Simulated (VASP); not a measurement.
# SbP5 (P-62m) in VASP: a series of runs

The runs below take SbP5 through single point, with PBE.

Program: VASP 6.6.1. These are calculated values, not measurements. Logs are shortened: lines on timing, memory, paths and dates and some standing lists are left out, and cuts for length are marked.

**1. The cell of the first run**

It takes space group P-62m (No. 189, hexagonal). The conventional cell has a = 4.949 Å, b = 4.949 Å, c = 5.341 Å, α = 90.00°, β = 90.00°, γ = 120.00°. Within 3.8 Å of Sb (site symmetry -62m) lie 12 P at 2.86 to 2.97 Å. P (site symmetry m2m) has 2 P at 2.25 Å and 2 Sb at 2.97 Å within 3.0 Å. P (site symmetry -6) has 9 P at 2.86 to 3.25 Å and 3 Sb at 2.86 Å within 3.8 Å.

The cell was generated, and may not be a known phase.

**2. Single point, PBE**

File INCAR:

```
SYSTEM = SbP5
PREC = Accurate
ENCUT = 520
EDIFF = 1E-6
ISMEAR = 0
SIGMA = 0.1
LREAL = .FALSE.
LASPH = .TRUE.
NELM = 100
ALGO = Normal
ISIF = 2
LWAVE = .FALSE.
LCHARG = .FALSE.
GGA = PE
NBANDS = 24
```

File KPOINTS:

```
Automatic mesh
0
G
  3 3 4
  0 0 0
```

File POSCAR:

```
SbP5
1.0
    4.9490174841      0.0000000000      0.0000000000
   -2.4745087421      4.2859748650      0.0000000000
    0.0000000000      0.0000000000      5.3408535499
Sb P
1 5
Direct
    0.0000000000      0.0000000000      0.0000000000
    0.7379134823      0.0000000000      0.5000000000
    0.2620865177      0.2620865177      0.5000000000
    0.0000000000      0.7379134823      0.5000000000
    0.6666666667      0.3333333333      0.0000000000
    0.3333333333      0.6666666667      0.0000000000
```

Potentials or basis: VASP PAW PBE potentials, release 64 (Sb, P).

The run is started by

```
$ cat potpaw_PBE.64/Sb/POTCAR potpaw_PBE.64/P/POTCAR > POTCAR
$ mpirun -np 1 vasp_std > vasp.out
```

OUTCAR:

```text
SYSTEM = SbP5
   PREC = Accurate
   ENCUT = 520
   EDIFF = 1E-6
   ISMEAR = 0
   LREAL = .FALSE.
   LASPH = .TRUE.
   NELM = 100
   ISIF = 2
   GGA = PE

 ion  position               nearest neighbor table
   1  0.000  0.000  0.000-   5 2.86   6 2.86   5 2.86   6 2.86   5 2.86   6 2.86   3 2.97   3 2.97
                             2 2.97   2 2.97   4 2.97   4 2.97
   2  0.738  0.000  0.500-   3 2.25   4 2.25   1 2.97   1 2.97
   3  0.262  0.262  0.500-   2 2.25   4 2.25   1 2.97   1 2.97
   4  0.000  0.738  0.500-   3 2.25   2 2.25   1 2.97   1 2.97
   5  0.667  0.333  0.000-   6 2.86   6 2.86   1 2.86   1 2.86   1 2.86   6 2.86
   6  0.333  0.667  0.000-   5 2.86   5 2.86   1 2.86   1 2.86   1 2.86   5 2.86

  LATTYP: Found a hexagonal cell.
 ALAT       =     4.9490174841
 C/A-ratio  =     1.0791745164

  Lattice vectors:

 A1 = (   4.9490174841,   0.0000000000,   0.0000000000)
 A2 = (  -2.4745087421,   4.2859748650,   0.0000000000)
 A3 = (   0.0000000000,   0.0000000000,   5.3408535499)

Analysis of symmetry for initial positions (statically):
=====================================================================
 Subroutine PRICEL returns:
 Original cell was already a primitive cell.

 Routine SETGRP: Setting up the symmetry group for a
 hexagonal supercell.

 Subroutine GETGRP returns: Found 12 space group operations
 (whereof 12 operations were pure point group operations)
 out of a pool of 24 trial point group operations.

The static configuration has the point symmetry D_3h.

Analysis of symmetry for dynamics (positions and initial velocities):
=====================================================================
 Subroutine PRICEL returns:
 Original cell was already a primitive cell.

 Routine SETGRP: Setting up the symmetry group for a
 hexagonal supercell.

 Subroutine GETGRP returns: Found 12 space group operations
 (whereof 12 operations were pure point group operations)
 out of a pool of 24 trial point group operations.

The dynamic configuration has the point symmetry D_3h.

 Subroutine INISYM returns: Found 12 space group operations
 (whereof 12 operations are pure point group operations),
 and found     1 'primitive' translations

----------------------------------------------------------------------------------------

                                     Primitive cell

  volume of cell :     113.2868

  direct lattice vectors                    reciprocal lattice vectors
     4.949017484  0.000000000  0.000000000     0.202060309  0.116659574  0.000000000
    -2.474508742  4.285974865  0.000000000     0.000000000  0.233319147  0.000000000
     0.000000000  0.000000000  5.340853550     0.000000000  0.000000000  0.187235990

  length of vectors
     4.949017484  4.949017484  5.340853550     0.233319147  0.233319147  0.187235990

  position of ions in fractional coordinates (direct lattice)
     0.000000000  0.000000000  0.000000000
     0.737913482  0.000000000  0.500000000
     0.262086518  0.262086518  0.500000000
     0.000000000  0.737913482  0.500000000
     0.666666667  0.333333333  0.000000000
     0.333333333  0.666666667  0.000000000

  ion indices of the primitive-cell ions
   primitive index   ion index
                 1           1
                 2           2
                 3           3
                 4           4
                 5           5
                 6           6

----------------------------------------------------------------------------------------

 KPOINTS: Automatic mesh

Automatic generation of k-mesh.
 Grid dimensions read from file:
 generate k-points for:    3    3    4

 Generating k-lattice:

  Cartesian coordinates                     Fractional coordinates (reciprocal lattice)
     0.067353436  0.038886525  0.000000000     0.333333333  0.000000000  0.000000000
     0.000000000  0.077773049  0.000000000     0.000000000  0.333333333  0.000000000
     0.000000000  0.000000000  0.046808997     0.000000000  0.000000000  0.250000000

  Length of vectors
     0.077773049  0.077773049  0.046808997

  Shift w.r.t. Gamma in fractional coordinates (k-lattice)
     0.000000000  0.000000000  0.000000000

 Subroutine IBZKPT returns following result:
 ===========================================

 Found      9 irreducible k-points:

 Following reciprocal coordinates:
            Coordinates               Weight
  0.000000  0.000000  0.000000      1.000000
  0.333333  0.000000  0.000000      6.000000
  0.333333  0.333333  0.000000      2.000000
  0.000000  0.000000  0.250000      2.000000
  0.333333  0.000000  0.250000     12.000000
  0.333333  0.333333  0.250000      4.000000
  0.000000  0.000000  0.500000      1.000000
  0.333333  0.000000  0.500000      6.000000
  0.333333  0.333333  0.500000      2.000000
   k-points           NKPTS =      9   k-points in BZ     NKDIM =      9   number of bands    NBANDS=     24
   number of dos      NEDOS =    301   number of ions     NIONS =      6
   total plane-waves  NPLWV =  64000
   dimension x,y,z NGX =    40 NGY =   40 NGZ =   40
   dimension x,y,z NGXF=    80 NGYF=   80 NGZF=   80
   ions per type =               1   5
   NGX,Y,Z   is equivalent  to a cutoff of  13.44, 13.44, 12.45 a.u.
   NGXF,Y,Z  is equivalent  to a cutoff of  26.87, 26.87, 24.90 a.u.
 SYSTEM =  SbP5
   PREC   = accura    normal or accurate (medium, high low for compatibility)
   ISTART =      0    job   : 0-new  1-cont  2-samecut
   ICHARG =      2    charge: 1-file 2-atom 10-const
   ISPIN  =      1    spin polarized calculation?
   LNONCOLLINEAR =      F non collinear calculations
   LSORBIT =      F    spin-orbit coupling
   LASPH  =      T    aspherical Exc in radial PAW
   ENCUT  =  520.0 eV  38.22 Ry    6.18 a.u.   9.20  9.20  9.93*2*pi/ulx,y,z
   NELM   =    100;   NELMIN=  2; NELMDL= -5     # of ELM steps
   EDIFF  = 0.1E-05   stopping-criterion for ELM
   LREAL  =      F    real-space projection
   EDIFFG = 0.1E-04   stopping-criterion for IOM
   NSW    =      0    number of steps for IOM
   IBRION =     -1    ionic relax: 0-MD 1-quasi-New 2-CG
   NFREE  =      0    steps in history (QN), initial steepest desc. (CG)
   ISIF   =      2    stress and relaxation
   ISYM   =      2    0-nonsym 1-usesym 2-fastsym
   POTIM  = 0.5000    time-step for ionic-motion
   TEBEG  =    0.0;   TEEND  =   0.0 temperature during run
   PSTRESS=    0.0 pullay stress
   NELECT =      30.0000    total number of electrons
   NUPDOWN=      -1.0000    fix difference up-down
   EMIN   =  10.00;   EMAX   =-10.00  energy-range for DOS
   EFERMI =   0.00;   METHOD = LEGACY
   ISMEAR =     0;   SIGMA  =   0.10  broadening in eV -4-tet -1-fermi 0-gaus
   EFERMI_NEDOS =   21; number of points for ismear=-14 and -15
   IALGO  =     38    algorithm
   IMIX   =      4    mixing-type and parameters
     AMIX     =   0.40;   BMIX     =  1.00
     AMIX_MAG =   1.60;   BMIX_MAG =  1.00
  volume/ion in A,a.u.               =      18.88       127.42
  Fermi-wavevector in a.u.,A,eV,Ry     =   1.051289  1.986648 15.037278  1.105209
  Thomas-Fermi vector in A             =   2.186326
   LORBIT       =      0    0 simple, 1 ext, 2 COOP (PROOUT), +10 PAW based schemes
   GGA     = PE    functional components
   LHFCALC =     F    Hartree Fock is set to
   AEXX    =    0.0000 exact exchange contribution
   IVDW    =     0    specifies the selected vdW correction
   LEPSILON=     F    determine dielectric tensor
   LRPA    =     F    only Hartree local field effects (RPA)
 non-spin polarized calculation
 Gauss-broadening in eV      SIGMA  =   0.10
  energy-cutoff  :      520.00
  volume of cell :      113.29
 maximum number of plane-waves:      3065
 NGX is ok and might be reduce to    40

 number of electron      29.9999999 magnetization

 Free energy of the ion-electron system (eV)
  ---------------------------------------------------
  ext. energy  EPLUGINS =         0.00000000
  ---------------------------------------------------
  free energy    TOTEN  =       -26.99559016 eV

  energy without entropy =      -26.96813209  energy(sigma->0) =      -26.98186113

 E-fermi :   7.4765     XC(G=0): -10.4782

 val. band max:        7.4373979415   @ k =   0.0000   0.0000   0.0000
 cond. band min:       7.5101758490   @ k =   0.3333   0.3333   0.5000
 fundamental gap:      0.0727779075
 Fermi energy:         7.4764711058

 k-point     1 :       0.0000    0.0000    0.0000
  band No.  band energies     occupation
      1      -7.5344      2.00000
      2      -4.5311      2.00000
      3      -0.6277      2.00000
      4      -0.6277      2.00000
      5      -0.3928      2.00000
      6       0.4019      2.00000
[... 16 lines left out ...]
     23      13.3548      0.00000
     24      13.3548      0.00000

 k-point     2 :       0.3333    0.0000    0.0000
  band No.  band energies     occupation
      1      -7.0293      2.00000
      2      -4.2845      2.00000
      3      -2.6569      2.00000
      4      -1.4301      2.00000
      5      -0.9345      2.00000
      6      -0.2456      2.00000
[... 16 lines left out ...]
     23      12.0601      0.00000
     24      12.8061      0.00000

 k-point     3 :       0.3333    0.3333    0.0000
  band No.  band energies     occupation
      1      -6.6781      2.00000
      2      -3.7557      2.00000
      3      -3.7557      2.00000
      4      -1.9242      2.00000
      5      -1.0524      2.00000
      6      -1.0524      2.00000
[... 16 lines left out ...]
     23      12.4651      0.00000
     24      12.4651      0.00000
[... 109 lines left out ...]
 k-point     8 :       0.3333    0.0000    0.5000
  band No.  band energies     occupation
      1      -6.5714      2.00000
      2      -4.9629      2.00000
      3      -2.4720      2.00000
      4      -2.1468      2.00000
      5      -0.9197      2.00000
      6      -0.8491      2.00000
[... 16 lines left out ...]
     23      11.6900      0.00000
     24      11.7621      0.00000

 k-point     9 :       0.3333    0.3333    0.5000
  band No.  band energies     occupation
      1      -6.3566      2.00000
      2      -3.3993      2.00000
      3      -3.2233      2.00000
      4      -3.2233      2.00000
      5      -2.1032      2.00000
      6      -2.1032      2.00000
[... 16 lines left out ...]
     23      11.8205      0.00000
     24      11.8205      0.00000

------------------------ aborting loop because EDIFF is reached ----------------------------------------

  FORCE on cell =-STRESS in cart. coord.  units (eV):
  Direction    XX          YY          ZZ          XY          YZ          ZX
  --------------------------------------------------------------------------------------
  -------------------------------------------------------------------------------------
  Total       -0.1149337     -0.1149337      0.0143688      0.0000000      0.0000000      0.0000000
  in kB       -1.6254685     -1.6254685      0.2032126      0.0000000      0.0000000      0.0000000
  external PRESSURE =      -1.0159081 kB  Pullay stress =       0.0000000 kB

 VOLUME and BASIS-vectors are now :
 -----------------------------------------------------------------------------
  energy-cutoff  :      520.00
  volume of cell :      113.29
      direct lattice vectors                 reciprocal lattice vectors
     4.949017484  0.000000000  0.000000000     0.202060309  0.116659574  0.000000000
    -2.474508742  4.285974865  0.000000000     0.000000000  0.233319147  0.000000000
     0.000000000  0.000000000  5.340853550     0.000000000  0.000000000  0.187235990

 POSITION                                       TOTAL-FORCE (eV/Angst)
 -----------------------------------------------------------------------------------
      0.00000      0.00000      0.00000        -0.000000      0.000000      0.000000
      3.65195      0.00000      2.67043         0.097098      0.000000      0.000000
      0.64854      1.12330      2.67043        -0.048549     -0.084090     -0.000000
     -1.82597      3.16268      2.67043        -0.048549      0.084090      0.000000
      2.47451      1.42866      0.00000        -0.000000      0.000000      0.000000
     -0.00000      2.85732      0.00000        -0.000000      0.000000      0.000000
 -----------------------------------------------------------------------------------
    total drift:                               -0.000000     -0.000000      0.000000

  FREE ENERGIE OF THE ION-ELECTRON SYSTEM (eV)
  ---------------------------------------------------
  free  energy   TOTEN  =       -26.9955901611 eV

  energy  without entropy=      -26.9681320914  energy(sigma->0) =      -26.98186113
```

It took 29 s on 1 thread of Intel Xeon Platinum 8375C at 2.90GHz (Ice Lake), shared host; peak memory 0.24 GiB.

Results:

- Free energy: -26.9956 eV
- Pressure: -0.1 GPa
- Largest force: 0.097 eV/Å
- Band gap on the k mesh: zero (bands 15 and 16 overlap by 1.87 eV)

Forces on the atoms (eV/Å):
```
Sb   0.000  0.000  0.000
P    0.097  0.000  0.000
P   -0.049 -0.084  0.000
P   -0.049  0.084  0.000
P    0.000  0.000  0.000
P    0.000  0.000  0.000
```

Caveat: the k points lie up to 0.49 Å⁻¹ apart, too coarse for converged energies and pressures of a metal; spin-orbit coupling is left out, which moves the levels of the heavy elements.

[end of part 1 of 2]

The gap in the log of VASP goes by the Fermi energy; the results here count the filled bands.